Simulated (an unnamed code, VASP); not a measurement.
**One calculation of Ga64O97, two programs**

```
Ga O
1.0
    12.45595    0.00000    0.01346
     0.00000   12.33288    0.00000
    -2.79544    0.00000   11.41716
Ga O
64 97
Direct
  0.34283 0.99994 0.34226
  0.84224 0.12485 0.34335
  0.15974 0.12487 0.15716
  0.65827 0.00001 0.15783
  0.41024 0.12485 0.10159
  0.91108 0.00013 0.10227
  0.09169 0.00079 0.39661
  0.58950 0.12487 0.39640
  0.33861 0.99998 0.84251
  0.84045 0.12487 0.84286
  0.15651 0.12486 0.65690
  0.65669 0.00118 0.65642
  0.40847 0.12489 0.60288
  0.90866 0.99957 0.60211
  0.08908 0.00030 0.89777
  0.58831 0.12484 0.89750
  0.34285 0.24984 0.34227
  0.84379 0.37338 0.33961
  0.15988 0.37463 0.15647
  0.65829 0.24967 0.15781
  0.41058 0.37544 0.10211
  0.91109 0.24960 0.10228
  0.09167 0.24893 0.39661
  0.59216 0.37600 0.39866
  0.33863 0.24972 0.84251
  0.84211 0.37395 0.84326
  0.15481 0.37496 0.65648
  0.65670 0.24857 0.65641
  0.40586 0.37326 0.60276
  0.90866 0.25016 0.60210
  0.08909 0.24943 0.89778
  0.58558 0.37411 0.89879
  0.34140 0.49979 0.34280
  0.84574 0.62483 0.33779
  0.15973 0.62486 0.15643
  0.66086 0.49999 0.15260
  0.40924 0.62484 0.10015
  0.91302 0.49941 0.10058
  0.09010 0.49887 0.39620
  0.58577 0.62494 0.37317
  0.33784 0.49958 0.84155
  0.83948 0.62485 0.84300
  0.15490 0.62486 0.65563
  0.65362 0.49276 0.67010
  0.40871 0.62490 0.60302
  0.90463 0.50075 0.59928
  0.08816 0.50006 0.89696
  0.58440 0.62483 0.89863
  0.34136 0.74999 0.34281
  0.84380 0.87634 0.33957
  0.15987 0.87510 0.15645
  0.66087 0.74971 0.15261
  0.41058 0.87424 0.10213
  0.91299 0.75031 0.10055
  0.09004 0.75083 0.39620
  0.59212 0.87375 0.39869
  0.33785 0.75012 0.84156
  0.84210 0.87579 0.84326
  0.15477 0.87474 0.65648
  0.65356 0.75700 0.67013
  0.40580 0.87654 0.60275
  0.90454 0.74896 0.59925
  0.08816 0.74966 0.89696
  0.58556 0.87557 0.89880
  0.00456 0.12486 0.37087
  0.50538 0.99886 0.37197
  0.49597 0.99968 0.12779
  0.99695 0.12486 0.12825
  0.32794 0.12488 0.21774
  0.82646 0.00030 0.21677
  0.17556 0.00074 0.28174
  0.67399 0.12485 0.28196
  0.16428 0.00031 0.05416
  0.66246 0.12484 0.05433
  0.33739 0.12489 0.44507
  0.83639 0.99988 0.44456
  0.00268 0.12487 0.87178
  0.50131 0.00068 0.87137
  0.49434 0.00009 0.62889
  0.99404 0.12486 0.62827
  0.32408 0.12487 0.71730
  0.82428 0.99972 0.71746
  0.17140 0.00034 0.78183
  0.67218 0.12487 0.78206
  0.16195 0.99993 0.55457
  0.66261 0.12487 0.55387
  0.33468 0.12485 0.94526
  0.83636 0.00028 0.94553
  0.00627 0.37297 0.36807
  0.50540 0.25091 0.37196
  0.49598 0.25001 0.12778
  0.99776 0.37390 0.12670
  0.32709 0.37490 0.21738
  0.82647 0.24940 0.21677
  0.17556 0.24902 0.28175
  0.67489 0.37555 0.28237
  0.16428 0.24942 0.05417
  0.66286 0.37369 0.05392
  0.33640 0.37454 0.44479
  0.83636 0.24983 0.44457
  0.00348 0.37436 0.87122
  0.50132 0.24901 0.87138
  0.49436 0.24968 0.62887
  0.99274 0.37584 0.62830
  0.32242 0.37355 0.71771
  0.82429 0.25001 0.71745
  0.17141 0.24938 0.78183
  0.67204 0.37281 0.78592
  0.16197 0.24979 0.55456
  0.66124 0.37571 0.55721
  0.33502 0.37467 0.94552
  0.83637 0.24945 0.94553
  0.00710 0.62482 0.36644
  0.50411 0.50017 0.37135
  0.49672 0.50055 0.12773
  0.99781 0.62487 0.12578
  0.32724 0.62485 0.21715
  0.82811 0.49851 0.21326
  0.17501 0.49948 0.28151
  0.67640 0.62484 0.26792
  0.16365 0.49974 0.05354
  0.66508 0.62484 0.05045
  0.33703 0.62488 0.44545
  0.84749 0.49788 0.43875
  0.00225 0.62486 0.87064
  0.50017 0.49899 0.87338
  0.49071 0.49743 0.63458
  0.99226 0.62487 0.62771
  0.32297 0.62486 0.71712
  0.82188 0.50010 0.71629
  0.17115 0.49975 0.78135
  0.67274 0.62481 0.79151
  0.16132 0.49959 0.55392
  0.63407 0.62490 0.57809
  0.33385 0.62485 0.94435
  0.83829 0.49866 0.94444
  0.00628 0.87677 0.36803
  0.50399 0.74965 0.37125
  0.49672 0.74913 0.12770
  0.99774 0.87582 0.12667
  0.32706 0.87485 0.21736
  0.82809 0.75120 0.21323
  0.17499 0.75024 0.28152
  0.67489 0.87414 0.28241
  0.16365 0.74998 0.05354
  0.66285 0.87600 0.05392
  0.33634 0.87526 0.44478
  0.84770 0.75182 0.43869
  0.00347 0.87536 0.87122
  0.50018 0.75068 0.87336
  0.49065 0.75238 0.63457
  0.99269 0.87385 0.62830
  0.32239 0.87619 0.71772
  0.82184 0.74963 0.71631
  0.17115 0.74996 0.78136
  0.67202 0.87692 0.78594
  0.16131 0.75012 0.55391
  0.66121 0.87405 0.55723
  0.33503 0.87502 0.94553
  0.83825 0.75105 0.94442
  0.70928 0.62539 0.50034
```

Alike in both runs: task single point; functional r2SCAN; k mesh 1 × 1 × 1; occupations fermi-dirac, width 0.01 eV; no spin polarisation.

```csv
,VASP,unnamed code
version,VASP 6.6.1,unnamed code
potentials or method,"VASP PAW PBE potentials, release 64 (Ga_d, O)",plane-wave PAW DFT
plane-wave cutoff (eV),520,500
valence electrons in the cell,1414,1414
```

VASP gave:

* gap on the k mesh at the Fermi level (eV): 2.09
* rms of the force components (eV/Å): 0.047

What did the unnamed code give for the same quantities?

gap on the k mesh at the Fermi level (eV): 2.11; rms of the force components (eV/Å): 0.065.

VASP's potentials were made for PBE, not for r2SCAN. The functional is the same, so the differences come from potentials, cutoffs and numerics.

Cost of the runs:

- unnamed code: 3.7 s of wall time on 1 NVIDIA H100 GPU, with 4 threads of an AMD EPYC 7R13 (Zen 3).

Each time is that of a single run on a host shared with other jobs, which can slow it. A time includes anything else that the run computed. The unnamed code was a development build. These times show the scale of the cost.
